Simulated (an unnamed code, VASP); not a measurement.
## Two plane-wave programs on Mg2ZnO3

Contents of INCAR:

```
SYSTEM = Mg2ZnO3
ALGO = Normal
EDIFF = 1E-6
ENCUT = 520
GGA = PE
ISIF = 2
ISMEAR = 0
LASPH = .True.
LCHARG = .False.
LREAL = .False.
LWAVE = .False.
NBANDS = 26
NELM = 80
PREC = Accurate
SIGMA = 0.1
```

KPOINTS

```
k-points
0
Gamma
  6 6 6
  0 0 0
```

POSCAR

```
Mg2ZnO3
1.0
   -1.6471772700      2.3294604300      4.9415318000
    1.6471772700     -2.3294604300      4.9415318000
    1.6471772700      2.3294604300     -4.9415318000
Mg Zn O
2 1 3
Direct
    0.1666666700      0.1666666700      0.0000000000
    0.8333333300      0.8333333300      0.0000000000
    0.5000000000      0.5000000000      0.0000000000
    0.0000000000      0.5000000000      0.5000000000
    0.6666666700      0.1666666700      0.5000000000
    0.3333333300      0.8333333300      0.5000000000
```

Input for the unnamed code:

```yaml
crystal:
  lattice:
    - [-1.64717727, 2.32946043, 4.9415318]
    - [1.64717727, -2.32946043, 4.9415318]
    - [1.64717727, 2.32946043, -4.9415318]
  atoms:
    - { symbol: Mg, position: [0.16666667, 0.16666667, 0.0] }
    - { symbol: Mg, position: [0.83333333, 0.83333333, 0.0] }
    - { symbol: Zn, position: [0.5, 0.5, 0.0] }
    - { symbol: O, position: [0.0, 0.5, 0.5] }
    - { symbol: O, position: [0.66666667, 0.16666667, 0.5] }
    - { symbol: O, position: [0.33333333, 0.83333333, 0.5] }
basis:
  ecutwfc: 420
kpoints:
  mp_grid: { grid: [6, 6, 6] }
hamiltonian:
  xc: pbe
scf:
  occupations: { method: gaussian, width: 0.1 }
  lower_state_search: "off"
output:
  forces: true
  stress: true
  eigenvalues: true
```

Alike in both runs: task single point; functional PBE; k mesh 6 × 6 × 6; occupations gaussian, width 0.1 eV; no spin polarisation.

|  | VASP | unnamed code |
| --- | --- | --- |
| version | VASP 6.6.1 | unnamed code |
| potentials or method | VASP PAW PBE potentials, release 64 (Mg, Zn, O) | scalar-relativistic, plane waves, PAW |
| plane-wave cutoff (eV) | 520 | 420 |
| valence electrons in the cell | 34 | 50 |

|  | VASP | unnamed code | unnamed code less VASP |
| --- | --- | --- | --- |
| gap on the k mesh at the Fermi level (eV) | 1.27 | 1.29 | +0.020 |
| least direct gap on the mesh (eV) | 1.55 | 1.57 | +0.019 |
| pressure (GPa) | -23.1 | -22.8 | +0.30 |
| traceless stress, the component that is largest in VASP (GPa) | 0.31 | 0.31 | -0.003 |
| rms of the force components (eV/Å) | 0.103 | 0.094 | -0.0090 |

Atom by atom the forces differ by 0.012 eV/Å (rms over components). VASP's potentials hold 34 valence electrons a cell and the unnamed code's 50, so a difference there can come from the potentials and not from the codes.

Run times:

- unnamed code: 2.6 s of wall time on 1 thread of an Intel Xeon 6975P-C (Granite Rapids), started by `dft run input.yaml --threads 1 --pin off --max-ram 2560MiB --backend cpu --events-out ev --progress --plain --runs-dir out`.

Each run was timed once on a shared host, so it is rough. A run may also have computed things that aren't shown. The unnamed code was a development build.
